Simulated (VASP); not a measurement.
Here is a VASP 6.6.1 calculation.

Contents of INCAR:

```
SYSTEM = TiO2
PREC = Accurate
ENCUT = 520
EDIFF = 1E-7
ISMEAR = 0
SIGMA = 0.05
LREAL = .FALSE.
LASPH = .TRUE.
NELM = 150
ALGO = Normal
ISIF = 2
LWAVE = .FALSE.
LCHARG = .TRUE.
LMAXMIX = 4
LDAU = .TRUE.
LDAUTYPE = 2
LDAUL = 2 -1
LDAUU = 4 0
LDAUJ = 0 0
LDAUPRINT = 1
GGA = PE
LELF = .TRUE.
LVHAR = .TRUE.
NBANDS = 33
```

KPOINTS

```
regular mesh
0
G
  6 6 10
  0 0 0
```

File POSCAR:

```
TiO2
1.0
    5.0116130050      0.0000000000      0.0000000000
    0.0000000000      5.0116130050      0.0000000000
    0.0000000000      0.0000000000      3.2468943654
Ti O
2 4
Direct
    0.0000000000      0.0000000000      0.0000000000
    0.5000000000      0.5000000000      0.5000000000
    0.3056475955      0.3056475955      0.0000000000
    0.1943524045      0.8056475955      0.5000000000
    0.6943524045      0.6943524045      0.0000000000
    0.8056475955      0.1943524045      0.5000000000
```

Potentials or basis: VASP PAW PBE potentials, release 64 (Ti_sv, O).

Run with:

```console
$ cat potpaw_PBE.64/Ti_sv/POTCAR potpaw_PBE.64/O/POTCAR > POTCAR
$ mpirun -np 1 vasp_std > vasp.out
```

Problem. What does it give for the largest force?

Solution. 0.697 eV/Å.

Problem. Predict the pressure.

Solution. -29.8 GPa.

Problem. Estimate the band gap on the k mesh.

Solution. 1.68 eV (least direct gap 1.72 eV).

Forces in eV/Å, atoms in the order of the input:
```
Ti   0.000  0.000  0.000
Ti   0.000  0.000  0.000
O    0.493  0.493  0.000
O   -0.493  0.493  0.000
O   -0.493 -0.493  0.000
O    0.493 -0.493  0.000
```

Caveat: the cell differs from its parent crystal (strain +0.080 along x and y, +0.080 along z); the stress differs along the axes, from -35 to -27 GPa. A k mesh can miss the band edges.

Timing: the PBE+U single point behind this (6 atoms in its input) needed 4.5 min (wall time) on one MPI rank of Intel Xeon 8481C. The host was shared with other jobs, which can slow a run.
